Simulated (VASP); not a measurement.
# Cu (P2/m) in VASP: single point with r2SCAN

Aim: the single point of Cu with r2SCAN.

All numbers are computed with VASP 6.6.1; they aren't measurements. Logs are shortened: lines on timing, memory, paths and dates and some standing lists are left out, and cuts for length are marked.

### 1 The cell of the first run

Symmetry: P2/m, No. 10, monoclinic system. Conventional cell: a = 11.520 Å, b = 2.258 Å, c = 22.127 Å, α = 90.00°, β = 101.93°, γ = 90.00°. Cu (site symmetry 2/m) has 2 Cu at 2.26 Å within 3.0 Å.

### 2 Single point, r2SCAN

POSCAR reads:

```
Cu
1.0
   11.5201281229      0.0000000000      0.0000003813
    0.0000000000      2.2577320438      0.0000000000
   -4.5757135956      0.0000000000     21.6491896019
Cu
1
Direct
    0.5000000003      0.5000000000      0.4999999998
```

INCAR.step1 reads:

```
PREC = Accurate
ENCUT = 520
ISMEAR = -1
SIGMA = 0.05
LREAL = F
LASPH = T
NELM = 100
NBANDS = 12
GGA = PE
ALGO = Normal
EDIFF = 1E-4
LWAVE = T
LCHARG = F
```

INCAR.step2 reads:

```
PREC = Accurate
ENCUT = 520
EDIFF = 1E-6
ISMEAR = -1
SIGMA = 0.05
LREAL = F
LASPH = T
NELM = 100
ALGO = Normal
ISIF = 2
LWAVE = F
LCHARG = F
METAGGA = R2SCAN
LMIXTAU = T
NBANDS = 12
ISTART = 1
```

KPOINTS reads:

```
regular mesh
0
Gamma
  3 15 2
```

Potentials or basis: VASP PAW PBE potentials, release 64 (Cu).

On the command line:

```console
> cat potpaw_PBE.64/Cu/POTCAR > POTCAR
> cp INCAR.step1 INCAR
> mpirun -np 1 vasp_std > vasp.out
> cp INCAR.step2 INCAR
> mpirun -np 1 vasp_std > vasp.out
```

OUTCAR:

```text
PREC = Accurate
   ENCUT = 520
   EDIFF = 1E-6
   ISMEAR = -1
   LREAL = F
   LASPH = T
   NELM = 100
   ISIF = 2
   METAGGA = R2SCAN
   ISTART = 1

 ion  position               nearest neighbor table
   1  0.500  0.500  0.500-

  LATTYP: Found a simple monoclinic cell.
 ALAT       =    11.5201281229
 B/A-ratio  =     0.1959815047
 C/A-ratio  =     1.9207652515
 COS(beta)  =    -0.2067888727

  Lattice vectors:

 A1 = (  11.5201281229,   0.0000000000,   0.0000003813)
 A2 = (   0.0000000000,   2.2577320438,   0.0000000000)
 A3 = (  -4.5757135956,   0.0000000000,  21.6491896019)

Analysis of symmetry for initial positions (statically):
=====================================================================
 Subroutine PRICEL returns:
 Original cell was already a primitive cell.

 Routine SETGRP: Setting up the symmetry group for a
 simple monoclinic supercell.

 Subroutine GETGRP returns: Found  4 space group operations
 (whereof  4 operations were pure point group operations)
 out of a pool of  4 trial point group operations.

The static configuration has the point symmetry C_2h.

Analysis of symmetry for dynamics (positions and initial velocities):
=====================================================================
 Subroutine PRICEL returns:
 Original cell was already a primitive cell.

 Routine SETGRP: Setting up the symmetry group for a
 simple monoclinic supercell.

 Subroutine GETGRP returns: Found  4 space group operations
 (whereof  4 operations were pure point group operations)
 out of a pool of  4 trial point group operations.

The dynamic configuration has the point symmetry C_2h.

 Subroutine INISYM returns: Found  4 space group operations
 (whereof  4 operations are pure point group operations),
 and found     1 'primitive' translations

----------------------------------------------------------------------------------------

                                     Primitive cell

  volume of cell :     563.0816

  direct lattice vectors                    reciprocal lattice vectors
    11.520128123  0.000000000  0.000000381     0.086804590  0.000000000  0.018346781
     0.000000000  2.257732044  0.000000000     0.000000000  0.442922358  0.000000000
    -4.575713596  0.000000000 21.649189602    -0.000000002  0.000000000  0.046191105

  length of vectors
    11.520128123  2.257732044 22.127461791     0.088722270  0.442922358  0.046191105

  position of ions in fractional coordinates (direct lattice)
     0.500000000  0.500000000  0.500000000

  ion indices of the primitive-cell ions
   primitive index   ion index
                 1           1

----------------------------------------------------------------------------------------

 KPOINTS: regular mesh

Automatic generation of k-mesh.
 Grid dimensions read from file:
 generate k-points for:    3   15    2

 Generating k-lattice:

  Cartesian coordinates                     Fractional coordinates (reciprocal lattice)
     0.028934863  0.000000000  0.006115594     0.333333333  0.000000000  0.000000000
     0.000000000  0.029528157  0.000000000     0.000000000  0.066666667  0.000000000
    -0.000000001  0.000000000  0.023095553     0.000000000  0.000000000  0.500000000

  Length of vectors
     0.029574090  0.029528157  0.023095553

  Shift w.r.t. Gamma in fractional coordinates (k-lattice)
     0.000000000  0.000000000  0.000000000

 Subroutine IBZKPT returns following result:
 ===========================================

 Found     32 irreducible k-points:

 Following reciprocal coordinates:
            Coordinates               Weight
  0.000000  0.000000  0.000000      1.000000
  0.333333  0.000000 -0.000000      2.000000
  0.000000  0.066667  0.000000      2.000000
  0.333333  0.066667 -0.000000      4.000000
  0.000000  0.133333  0.000000      2.000000
  0.333333  0.133333 -0.000000      4.000000
[... 16 lines left out ...]
 -0.000000  0.200000  0.500000      2.000000
  0.333333  0.200000  0.500000      4.000000
 [... further k-points ...]
   k-points           NKPTS =     32   k-points in BZ     NKDIM =     32   number of bands    NBANDS=     12
   number of dos      NEDOS =    301   number of ions     NIONS =      1
   total plane-waves  NPLWV = 272160
   dimension x,y,z NGX =    90 NGY =   18 NGZ =  168
   dimension x,y,z NGXF=   180 NGYF=   36 NGZF=  336
   ions per type =               1
   NGX,Y,Z   is equivalent  to a cutoff of  12.99, 13.25, 12.62 a.u.
   NGXF,Y,Z  is equivalent  to a cutoff of  25.98, 26.51, 25.24 a.u.
 SYSTEM =  unknown system
   PREC   = accura    normal or accurate (medium, high low for compatibility)
   ISTART =      1    job   : 0-new  1-cont  2-samecut
   ICHARG =      0    charge: 1-file 2-atom 10-const
   ISPIN  =      1    spin polarized calculation?
   LNONCOLLINEAR =      F non collinear calculations
   LSORBIT =      F    spin-orbit coupling
   LASPH  =      T    aspherical Exc in radial PAW
   ENCUT  =  520.0 eV  38.22 Ry    6.18 a.u.  21.42  4.20 41.14*2*pi/ulx,y,z
   NELM   =    100;   NELMIN=  2; NELMDL=  0     # of ELM steps
   EDIFF  = 0.1E-05   stopping-criterion for ELM
   LREAL  =      F    real-space projection
[... 7 lines left out ...]
   TEBEG  =    0.0;   TEEND  =   0.0 temperature during run
   PSTRESS=    0.0 pullay stress
   NELECT =      11.0000    total number of electrons
   NUPDOWN=      -1.0000    fix difference up-down
   EMIN   =  10.00;   EMAX   =-10.00  energy-range for DOS
   EFERMI =   0.00;   METHOD = LEGACY
   ISMEAR =    -1;   SIGMA  =   0.05  broadening in eV -4-tet -1-fermi 0-gaus
   EFERMI_NEDOS =   21; number of points for ismear=-14 and -15
   IALGO  =     38    algorithm
   IMIX   =      4    mixing-type and parameters
     AMIX     =   0.40;   BMIX     =  1.00
     AMIX_MAG =   1.60;   BMIX_MAG =  1.00
  volume/ion in A,a.u.               =     563.08      3799.86
  Fermi-wavevector in a.u.,A,eV,Ry     =   0.440909  0.833197  2.644978  0.194400
  Thomas-Fermi vector in A             =   1.415886
   LORBIT       =      0    0 simple, 1 ext, 2 COOP (PROOUT), +10 PAW based schemes
   METAGGA = R2SCAN    functional components
   LHFCALC =     F    Hartree Fock is set to
   AEXX    =    0.0000 exact exchange contribution
   IVDW    =     0    specifies the selected vdW correction
   LEPSILON=     F    determine dielectric tensor
   LRPA    =     F    only Hartree local field effects (RPA)
 non-spin polarized calculation
  energy-cutoff  :      520.00
  volume of cell :      563.08
 maximum number of plane-waves:     15238
 NGX is ok and might be reduce to    90

 number of electron      10.9999998 magnetization

 Free energy of the ion-electron system (eV)
  ---------------------------------------------------
  ext. energy  EPLUGINS =         0.00000000
  ---------------------------------------------------
  free energy    TOTEN  =        -8.49788549 eV

  energy without entropy =       -8.48105158  energy(sigma->0) =       -8.48946854

 E-fermi :  -4.9741     XC(G=0):  -0.6610

 val. band max:       -5.0772233253   @ k =   0.3333   0.0000  -0.0000
 cond. band min:      -4.9554417217   @ k =   0.0000   0.2667   0.0000
 fundamental gap:      0.1217816035
 Fermi energy:        -4.9740946489

 k-point     1 :       0.0000    0.0000    0.0000
  band No.  band energies     occupation
      1      -8.5296      2.00000
      2      -6.1677      2.00000
      3      -5.9814      2.00000
      4      -5.9806      2.00000
      5      -5.0775      1.77561
      6      -5.0772      1.77442
      7      -1.9544      0.00000
      8      -1.9476      0.00000
      9       0.2039      0.00000
     10       0.5567      0.00000
     11       0.6031      0.00000
     12       1.2071      0.00000

 k-point     2 :       0.3333    0.0000   -0.0000
  band No.  band energies     occupation
      1      -8.5296      2.00000
      2      -6.1676      2.00000
      3      -5.9814      2.00000
      4      -5.9806      2.00000
      5      -5.0775      1.77562
      6      -5.0772      1.77442
      7      -1.9570      0.00000
      8      -1.9533      0.00000
      9       0.3662      0.00000
     10       0.6237      0.00000
     11       0.7768      0.00000
     12       0.8122      0.00000

 k-point     3 :       0.0000    0.0667    0.0000
  band No.  band energies     occupation
      1      -8.3663      2.00000
      2      -6.1011      2.00000
      3      -5.9632      2.00000
      4      -5.9624      2.00000
      5      -5.2019      1.97923
      6      -5.2016      1.97910
      7      -1.7526      0.00000
      8      -1.7453      0.00000
      9       0.3343      0.00000
     10       0.6871      0.00000
     11       0.7368      0.00000
     12       1.3380      0.00000

 k-point     4 :       0.3333    0.0667   -0.0000
  band No.  band energies     occupation
      1      -8.3662      2.00000
      2      -6.1011      2.00000
      3      -5.9632      2.00000
      4      -5.9624      2.00000
      5      -5.2019      1.97923
      6      -5.2016      1.97910
      7      -1.7554      0.00000
      8      -1.7515      0.00000
      9       0.4974      0.00000
     10       0.7557      0.00000
     11       0.9073      0.00000
     12       0.9459      0.00000

 k-point     5 :       0.0000    0.1333    0.0000
  band No.  band energies     occupation
      1      -7.8885      2.00000
      2      -5.9116      2.00000
      3      -5.9108      2.00000
      4      -5.9014      2.00000
      5      -5.5074      1.99995
      6      -5.5071      1.99995
      7      -1.2019      0.00000
      8      -1.1930      0.00000
      9       0.7255      0.00000
     10       1.0784      0.00000
     11       1.1371      0.00000
     12       1.7309      0.00000
[... 228 lines left out ...]
      1      -7.8885      2.00000
      2      -5.9116      2.00000
      3      -5.9108      2.00000
      4      -5.9014      2.00000
      5      -5.5074      1.99995
      6      -5.5071      1.99995
      7      -1.2019      0.00000
      8      -1.1930      0.00000
      9       0.7894      0.00000
     10       0.8675      0.00000
     11       1.4254      0.00000
     12       1.5849      0.00000

 k-point    22 :       0.3333    0.1333    0.5000
  band No.  band energies     occupation
      1      -7.8885      2.00000
      2      -5.9116      2.00000
      3      -5.9108      2.00000
      4      -5.9013      2.00000
      5      -5.5074      1.99995
      6      -5.5071      1.99995
      7      -1.2051      0.00000
      8      -1.2005      0.00000
      9       0.9345      0.00000
     10       1.0320      0.00000
     11       1.3086      0.00000
     12       1.4358      0.00000

 k-point    23 :      -0.0000    0.2000    0.5000
  band No.  band energies     occupation
      1      -7.1478      2.00000
      2      -5.8812      2.00000
      3      -5.8809      2.00000
      4      -5.8358      2.00000
      5      -5.8350      2.00000
      6      -5.5541      1.99998
      7      -0.3809      0.00000
      8      -0.3698      0.00000
      9       1.4398      0.00000
     10       1.5263      0.00000
     11       2.0803      0.00000
     12       2.2524      0.00000

 k-point    24 :       0.3333    0.2000    0.5000
  band No.  band energies     occupation
      1      -7.1478      2.00000
      2      -5.8812      2.00000
      3      -5.8809      2.00000
      4      -5.8358      2.00000
      5      -5.8350      2.00000
      6      -5.5541      1.99998
      7      -0.3848      0.00000
      8      -0.3792      0.00000
      9       1.5899      0.00000
     10       1.6889      0.00000
     11       1.9665      0.00000
     12       2.0972      0.00000

 [... further k-points ...]

------------------------ aborting loop because EDIFF is reached ----------------------------------------

  FORCE on cell =-STRESS in cart. coord.  units (eV):
  Direction    XX          YY          ZZ          XY          YZ          ZX
  --------------------------------------------------------------------------------------
  -------------------------------------------------------------------------------------
  Total       -0.0069904      0.0763065     -0.0179177      0.0000000      0.0000000     -0.0010875
  in kB       -0.0198903      0.2171204     -0.0509826      0.0000000      0.0000000     -0.0030943
  external PRESSURE =       0.0487492 kB  Pullay stress =       0.0000000 kB

 VOLUME and BASIS-vectors are now :
 -----------------------------------------------------------------------------
  energy-cutoff  :      520.00
  volume of cell :      563.08
      direct lattice vectors                 reciprocal lattice vectors
    11.520128123  0.000000000  0.000000381     0.086804590  0.000000000  0.018346781
     0.000000000  2.257732044  0.000000000     0.000000000  0.442922358  0.000000000
    -4.575713596  0.000000000 21.649189602    -0.000000002  0.000000000  0.046191105

 POSITION                                       TOTAL-FORCE (eV/Angst)
 -----------------------------------------------------------------------------------
      3.47221      1.12887     10.82459        -0.000000      0.000000      0.000000
 -----------------------------------------------------------------------------------
    total drift:                               -0.000002     -0.000000      0.000002

  FREE ENERGIE OF THE ION-ELECTRON SYSTEM (eV)
  ---------------------------------------------------
  free  energy   TOTEN  =        -8.4978854904 eV

  energy  without entropy=       -8.4810515807  energy(sigma->0) =       -8.48946854
```

It took 38 min on 1 thread of AMD EPYC 7R13, shared host; peak memory 0.75 GiB.

What came out:

| Quantity | Value |
| --- | --- |
| Free energy | -8.4979 eV |
| Pressure | 0.0 GPa |
| Band gap on the k mesh | zero (an odd number of electrons rules out a gap without spin polarisation) |

Levels at points of the mesh, in eV from the Fermi level:
| k point | band 1 | band 2 | band 3 | band 4 | band 5 | band 6 | band 7 | band 8 | band 9 | band 10 |
| --- | --- | --- | --- | --- | --- | --- | --- | --- | --- | --- |
| (0.00, 0.00, 0.00) | -3.56 | -1.19 | -1.01 | -1.01 | -0.10 | -0.10 | 3.02 | 3.03 | 5.18 | 5.53 |
| (0.00, 0.00, 0.50) | -3.56 | -1.19 | -1.01 | -1.01 | -0.10 | -0.10 | 3.02 | 3.03 | 5.24 | 5.31 |

Caveat: the PAW data sets were made with another functional, which shifts forces and pressure a little.

The gap in the log of VASP goes by the Fermi energy; the results here count the filled bands.